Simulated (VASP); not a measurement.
# PtSe2 in VASP: single point with HSE06

Aim: the single point of PtSe2 with HSE06.

Everything below comes from runs of VASP 6.6.1. Logs are shortened: lines on timing, memory, paths and dates and some standing lists are left out, and cuts for length are marked.

### Step 1. The cell of the first run

The cell holds a slab with vacuum, 3 atoms: a = 3.721 Å, b = 3.721 Å, c = 30.062 Å, α = 90.00°, β = 90.00°, γ = 120.00°.

### Step 2. Single point, HSE06 (strain +0.5%)

File POSCAR:

```
PtSe2
1.0
    3.7213001727      0.0000000000      0.0000000000
   -1.8606500863      3.2227404847      0.0000000000
    0.0000000000      0.0000000000     30.0620632936
Pt Se
1 2
Direct
    0.0000000000      0.0000000000      0.2993806484
    0.3333333333      0.6666666667      0.3429034344
    0.6666666667      0.3333333333      0.2558578623
```

File INCAR.step1:

```
SYSTEM = PtSe2
  PREC = Accurate
  ENCUT = 520
  EDIFF = 1E-5
  ISMEAR = 0
  SIGMA = 0.01
  LREAL = .False.
  LASPH = .True.
  NELM = 100
  ALGO = Normal
  ISIF = 2
  LWAVE = .True.
  LCHARG = .False.
  LDIPOL = .True.
  IDIPOL = 3
  DIPOL = 0.5 0.5 0.299
  NBANDS = 18
  GGA = PE
```

File INCAR.step2:

```
SYSTEM = PtSe2
  PREC = Accurate
  ENCUT = 520
  EDIFF = 1E-7
  ISMEAR = 0
  SIGMA = 0.01
  LREAL = .False.
  LASPH = .True.
  NELM = 100
  ALGO = Normal
  ISIF = 2
  LWAVE = .False.
  LCHARG = .False.
  LDIPOL = .True.
  IDIPOL = 3
  DIPOL = 0.5 0.5 0.299
  GGA = PE
  LHFCALC = .True.
  HFSCREEN = 0.2079
  PRECFOCK = Normal
  NBANDS = 18
  ISTART = 1
```

File KPOINTS:

```
regular mesh
0
Gamma
  6 6 1
  0 0 0
```

Potentials or basis: VASP PAW PBE potentials, release 64 (Pt, Se).

Launch:

```console
> cat potpaw_PBE.64/Pt/POTCAR potpaw_PBE.64/Se/POTCAR > POTCAR
> cp INCAR.step1 INCAR
> mpirun -np 1 vasp_std > vasp.out
> cp INCAR.step2 INCAR
> mpirun -np 1 vasp_std > vasp.out
```

OUTCAR:

```text
SYSTEM = PtSe2
   PREC = Accurate
   ENCUT = 520
   EDIFF = 1E-7
   ISMEAR = 0
   LREAL = .False.
   LASPH = .True.
   NELM = 100
   ISIF = 2
   GGA = PE
   LHFCALC = .True.
   HFSCREEN = 0.2079
   PRECFOCK = Normal
   ISTART = 1

 ion  position               nearest neighbor table
   1  0.000  0.000  0.299-   2 2.52   2 2.52   2 2.52   3 2.52   3 2.52   3 2.52
   2  0.333  0.667  0.343-   1 2.52   1 2.52   1 2.52
   3  0.667  0.333  0.256-   1 2.52   1 2.52   1 2.52

  LATTYP: Found a hexagonal cell.
 ALAT       =     3.7213001727
 C/A-ratio  =     8.0783763466

  Lattice vectors:

 A1 = (   3.7213001727,   0.0000000000,   0.0000000000)
 A2 = (  -1.8606500863,   3.2227404847,   0.0000000000)
 A3 = (   0.0000000000,   0.0000000000,  30.0620632936)

Analysis of symmetry for initial positions (statically):
=====================================================================
 Subroutine PRICEL returns:
 Original cell was already a primitive cell.

 Routine SETGRP: Setting up the symmetry group for a
 hexagonal supercell.

 Subroutine GETGRP returns: Found 12 space group operations
 (whereof  6 operations were pure point group operations)
 out of a pool of 24 trial point group operations.

The static configuration has the point symmetry C_3v.
 The point group associated with its full space group is D_3d.

Analysis of symmetry for dynamics (positions and initial velocities):
=====================================================================
 Subroutine PRICEL returns:
 Original cell was already a primitive cell.

 Routine SETGRP: Setting up the symmetry group for a
 hexagonal supercell.

 Subroutine GETGRP returns: Found 12 space group operations
 (whereof  6 operations were pure point group operations)
 out of a pool of 24 trial point group operations.

The dynamic configuration has the point symmetry C_3v.
 The point group associated with its full space group is D_3d.

 Subroutine INISYM returns: Found 12 space group operations
 (whereof  6 operations are pure point group operations),
 and found     1 'primitive' translations

----------------------------------------------------------------------------------------

                                     Primitive cell

  volume of cell :     360.5279

  direct lattice vectors                    reciprocal lattice vectors
     3.721300173  0.000000000  0.000000000     0.268723283  0.155147460  0.000000000
    -1.860650086  3.222740485  0.000000000     0.000000000  0.310294920  0.000000000
     0.000000000  0.000000000 30.062063294     0.000000000  0.000000000  0.033264516

  length of vectors
     3.721300173  3.721300173 30.062063294     0.310294920  0.310294920  0.033264516

  position of ions in fractional coordinates (direct lattice)
     0.000000000  0.000000000  0.299380648
     0.333333333  0.666666667  0.342903434
     0.666666667  0.333333333  0.255857862

  ion indices of the primitive-cell ions
   primitive index   ion index
                 1           1
                 2           2
                 3           3

----------------------------------------------------------------------------------------

 KPOINTS: regular mesh

Automatic generation of k-mesh.
 Grid dimensions read from file:
 generate k-points for:    6    6    1

 Generating k-lattice:

  Cartesian coordinates                     Fractional coordinates (reciprocal lattice)
     0.044787214  0.025857910  0.000000000     0.166666667  0.000000000  0.000000000
     0.000000000  0.051715820  0.000000000     0.000000000  0.166666667  0.000000000
     0.000000000  0.000000000  0.033264516     0.000000000  0.000000000  1.000000000

  Length of vectors
     0.051715820  0.051715820  0.033264516

  Shift w.r.t. Gamma in fractional coordinates (k-lattice)
     0.000000000  0.000000000  0.000000000

 Subroutine IBZKPT returns following result:
 ===========================================

 Found      7 irreducible k-points:

 Following reciprocal coordinates:
            Coordinates               Weight
  0.000000  0.000000  0.000000      1.000000
  0.166667 -0.000000  0.000000      6.000000
  0.333333  0.000000  0.000000      6.000000
  0.500000 -0.000000  0.000000      3.000000
  0.166667  0.166667  0.000000      6.000000
  0.333333  0.166667  0.000000     12.000000
  0.333333  0.333333  0.000000      2.000000
   k-points           NKPTS =      7   k-points in BZ     NKDIM =     36   number of bands    NBANDS=     18
   number of dos      NEDOS =    301   number of ions     NIONS =      3
   total plane-waves  NPLWV = 175616
   dimension x,y,z NGX =    28 NGY =   28 NGZ =  224
   dimension x,y,z NGXF=    56 NGYF=   56 NGZF=  448
   ions per type =               1   2
   NGX,Y,Z   is equivalent  to a cutoff of  12.51, 12.51, 12.39 a.u.
   NGXF,Y,Z  is equivalent  to a cutoff of  25.02, 25.02, 24.77 a.u.
 SYSTEM =  PtSe2
   PREC   = accura    normal or accurate (medium, high low for compatibility)
   ISTART =      1    job   : 0-new  1-cont  2-samecut
   ICHARG =      0    charge: 1-file 2-atom 10-const
   ISPIN  =      1    spin polarized calculation?
   LNONCOLLINEAR =      F non collinear calculations
   LSORBIT =      F    spin-orbit coupling
   LASPH  =      T    aspherical Exc in radial PAW
   ENCUT  =  520.0 eV  38.22 Ry    6.18 a.u.   6.92  6.92 55.90*2*pi/ulx,y,z
   NELM   =    100;   NELMIN=  2; NELMDL=  0     # of ELM steps
   EDIFF  = 0.1E-06   stopping-criterion for ELM
   LREAL  =      F    real-space projection
   EDIFFG = 0.1E-05   stopping-criterion for IOM
   NSW    =      0    number of steps for IOM
   IBRION =     -1    ionic relax: 0-MD 1-quasi-New 2-CG
   NFREE  =      0    steps in history (QN), initial steepest desc. (CG)
   ISIF   =      2    stress and relaxation
   ISYM   =      3    0-nonsym 1-usesym 2-fastsym
   POTIM  = 0.5000    time-step for ionic-motion
   TEBEG  =    0.0;   TEEND  =   0.0 temperature during run
   PSTRESS=    0.0 pullay stress
   NELECT =      22.0000    total number of electrons
   NUPDOWN=      -1.0000    fix difference up-down
   EMIN   =  10.00;   EMAX   =-10.00  energy-range for DOS
   EFERMI =   0.00;   METHOD = LEGACY
   ISMEAR =     0;   SIGMA  =   0.01  broadening in eV -4-tet -1-fermi 0-gaus
   EFERMI_NEDOS =   21; number of points for ismear=-14 and -15
   IALGO  =     38    algorithm
   IMIX   =      1    mixing-type and parameters
     AMIX     =   0.40;   BMIX     =  1.00
     AMIX_MAG =   1.60;   BMIX_MAG =  1.00
  volume/ion in A,a.u.               =     120.18       810.99
  Fermi-wavevector in a.u.,A,eV,Ry     =   0.644520  1.217965  5.651935  0.415405
  Thomas-Fermi vector in A             =   1.711875
   LORBIT       =      0    0 simple, 1 ext, 2 COOP (PROOUT), +10 PAW based schemes
   GGA     = PE    functional components
   LHFCALC =     T    Hartree Fock is set to
   PRECFOCK=normal    Normal, Fast or Accurate (Low or Medium for compatibility)
   ENCUT4O =  -1.0   cutoff for four orbital integrals eV
   NKREDX  =     1    reduce k-point grid by
   NKREDY  =     1    reduce k-point grid by
   NKREDZ  =     1    reduce k-point grid by
   AEXX    =    0.2500 exact exchange contribution
   HFSCREEN=    0.2079 screening length (either q_TF or 0.3 A-1)
   HFSCREENC=   0.2079 screening length for correlation (either q_TF or 0.3 A-1)
   ENCUTFOCK=  -1.0 apply spherical cutoff to Coloumb kernel
   IVDW    =     0    specifies the selected vdW correction
   LEPSILON=     F    determine dielectric tensor
   LRPA    =     F    only Hartree local field effects (RPA)
 non-spin polarized calculation
 Gauss-broadening in eV      SIGMA  =   0.01
  energy-cutoff  :      520.00
  volume of cell :      360.53
 maximum number of plane-waves:      9742
 NGX is ok and might be reduce to    28
  NGX = 24; NGY = 24; NGZ =180

 number of electron      21.9999999 magnetization

 dipolmoment           0.000000      0.000000      0.000037 electrons x Angstroem

 Free energy of the ion-electron system (eV)
  ---------------------------------------------------
  ext. energy  EPLUGINS =         0.00000000
  ---------------------------------------------------
  free energy    TOTEN  =       -17.27132684 eV

  energy without entropy =      -17.27132684  energy(sigma->0) =      -17.27132684

 E-fermi :  -4.1865     XC(G=0):  -1.8907

 val. band max:       -4.3094023903   @ k =   0.0000   0.0000   0.0000
 cond. band min:      -2.0884507841   @ k =   0.1667  -0.0000   0.0000
 fundamental gap:      2.2209516061
 Fermi energy:        -4.1865047825

 k-point     1 :       0.0000    0.0000    0.0000
  band No.  band energies     occupation
      1     -19.7311      2.00000
      2     -17.7070      2.00000
      3     -10.1854      2.00000
      4     -10.0610      2.00000
      5     -10.0610      2.00000
      6      -7.9816      2.00000
      7      -7.9816      2.00000
      8      -6.0426      2.00000
      9      -4.9241      2.00000
     10      -4.3094      2.00000
     11      -4.3094      2.00000
     12      -0.6749      0.00000
     13      -0.6749      0.00000
     14       0.9989      0.00000
     15       1.5497      0.00000
     16       1.9044      0.00000
     17       2.0288      0.00000
     18       2.3337      0.00000

 k-point     2 :       0.1667   -0.0000    0.0000
  band No.  band energies     occupation
      1     -19.4095      2.00000
      2     -17.7351      2.00000
      3     -10.1180      2.00000
      4      -9.8658      2.00000
      5      -9.8547      2.00000
      6      -8.3565      2.00000
      7      -8.1589      2.00000
      8      -6.7373      2.00000
      9      -4.7574      2.00000
     10      -4.5122      2.00000
     11      -4.4814      2.00000
     12      -2.0885      0.00000
     13      -0.9833      0.00000
     14       1.7103      0.00000
     15       1.9464      0.00000
     16       2.3351      0.00000
     17       2.6834      0.00000
     18       2.9216      0.00000

 k-point     3 :       0.3333    0.0000    0.0000
  band No.  band energies     occupation
      1     -18.6335      2.00000
      2     -17.8075      2.00000
      3     -10.4254      2.00000
      4      -9.5558      2.00000
      5      -9.4000      2.00000
      6      -8.9035      2.00000
      7      -8.0862      2.00000
      8      -7.1734      2.00000
      9      -6.0400      2.00000
     10      -5.4099      2.00000
     11      -5.0545      2.00000
     12      -1.9189      0.00000
     13      -1.0161      0.00000
     14       1.5484      0.00000
     15       2.9638      0.00000
     16       3.0845      0.00000
     17       3.5281      0.00000
     18       3.7327      0.00000

 k-point     4 :       0.5000   -0.0000    0.0000
  band No.  band energies     occupation
      1     -18.1091      2.00000
      2     -17.8829      2.00000
      3     -11.1593      2.00000
      4      -9.5389      2.00000
      5      -8.9431      2.00000
      6      -8.4718      2.00000
      7      -7.4952      2.00000
      8      -7.3258      2.00000
      9      -6.8230      2.00000
     10      -6.3494      2.00000
     11      -5.8808      2.00000
     12      -1.2183      0.00000
     13      -0.9015      0.00000
     14       1.2770      0.00000
     15       2.7421      0.00000
     16       4.0850      0.00000
     17       4.6272      0.00000
     18       5.0501      0.00000

 k-point     5 :       0.1667    0.1667    0.0000
  band No.  band energies     occupation
      1     -18.8531      2.00000
      2     -17.7847      2.00000
      3     -10.0227      2.00000
      4      -9.7651      2.00000
      5      -9.4789      2.00000
      6      -8.7156      2.00000
      7      -8.5018      2.00000
      8      -7.2638      2.00000
      9      -5.4037      2.00000
     10      -5.3937      2.00000
     11      -4.4671      2.00000
     12      -1.9346      0.00000
     13      -1.8303      0.00000
     14       2.5800      0.00000
     15       2.5903      0.00000
     16       3.1154      0.00000
     17       3.1837      0.00000
     18       3.4232      0.00000

 k-point     6 :       0.3333    0.1667    0.0000
  band No.  band energies     occupation
      1     -18.1496      2.00000
      2     -17.8543      2.00000
      3     -10.6546      2.00000
      4      -9.7592      2.00000
      5      -9.0651      2.00000
      6      -8.5776      2.00000
      7      -8.2059      2.00000
      8      -7.3642      2.00000
      9      -6.8229      2.00000
     10      -6.0521      2.00000
     11      -5.2362      2.00000
     12      -1.9084      0.00000
     13      -1.3303      0.00000
     14       2.2188      0.00000
     15       3.6183      0.00000
     16       4.0934      0.00000
     17       4.6753      0.00000
     18       4.7746      0.00000

 k-point     7 :       0.3333    0.3333    0.0000
  band No.  band energies     occupation
      1     -17.8795      2.00000
      2     -17.8795      2.00000
      3     -10.1335      2.00000
      4      -9.8819      2.00000
      5      -9.8819      2.00000
      6      -8.2819      2.00000
      7      -8.2819      2.00000
      8      -7.7269      2.00000
      9      -6.7785      2.00000
     10      -5.7705      2.00000
     11      -5.7704      2.00000
     12      -1.8700      0.00000
     13      -1.8700      0.00000
     14       2.8180      0.00000
     15       4.7095      0.00000
     16       4.7095      0.00000
     17       5.2702      0.00000
     18       5.5807      0.00000

------------------------ aborting loop because EDIFF is reached ----------------------------------------

 vacuum level on the upper side and lower side of the slab       (xc-potential included)        -0.039        -0.039

  FORCE on cell =-STRESS in cart. coord.  units (eV):
  Direction    XX          YY          ZZ          XY          YZ          ZX
  --------------------------------------------------------------------------------------
  -------------------------------------------------------------------------------------
  Total       -1.2195050     -1.2195050     -0.7617073     -0.0000000      0.0000000     -0.0000000
  in kB       -5.4194515     -5.4194515     -3.3850092     -0.0000000      0.0000000     -0.0000000
  external PRESSURE =      -4.7413041 kB  Pullay stress =       0.0000000 kB

 VOLUME and BASIS-vectors are now :
 -----------------------------------------------------------------------------
  energy-cutoff  :      520.00
  volume of cell :      360.53
      direct lattice vectors                 reciprocal lattice vectors
     3.721300173  0.000000000  0.000000000     0.268723283  0.155147460  0.000000000
    -1.860650086  3.222740485  0.000000000     0.000000000  0.310294920  0.000000000
     0.000000000  0.000000000 30.062063294     0.000000000  0.000000000  0.033264516

 POSITION                                       TOTAL-FORCE (eV/Angst)
 -----------------------------------------------------------------------------------
      0.00000      0.00000      9.00000        -0.000000      0.000000     -0.000000
     -0.00000      2.14849     10.30838         0.000000     -0.000000     -0.285422
      1.86065      1.07425      7.69162        -0.000000      0.000000      0.285422
 -----------------------------------------------------------------------------------
    total drift:                                0.000000     -0.000000      0.000368

  FREE ENERGIE OF THE ION-ELECTRON SYSTEM (eV)
  ---------------------------------------------------
  free  energy   TOTEN  =       -17.2713268395 eV

  energy  without entropy=      -17.2713268395  energy(sigma->0) =      -17.27132684

 vacuum level on the upper side and lower side of the slab         1.834         1.835
```

It took 70 min on 1 thread of Intel Xeon 8259CL, shared host; peak memory 0.65 GiB.

Results:

```
Free energy            : -17.2713 eV
Largest force          : 0.285 eV/Å
Band gap on the k mesh : 2.22 eV (least direct gap 2.39 eV)
```

Forces in eV/Å, atoms in the order of the input:
```
Pt   0.000  0.000  0.000
Se   0.000  0.000 -0.285
Se   0.000  0.000  0.285
```

Caveat: the cell differs from its parent crystal (strain +0.5%); the PAW data sets were made with another functional, which shifts forces and pressure a little; spin-orbit coupling is left out, which moves the levels of the heavy elements.
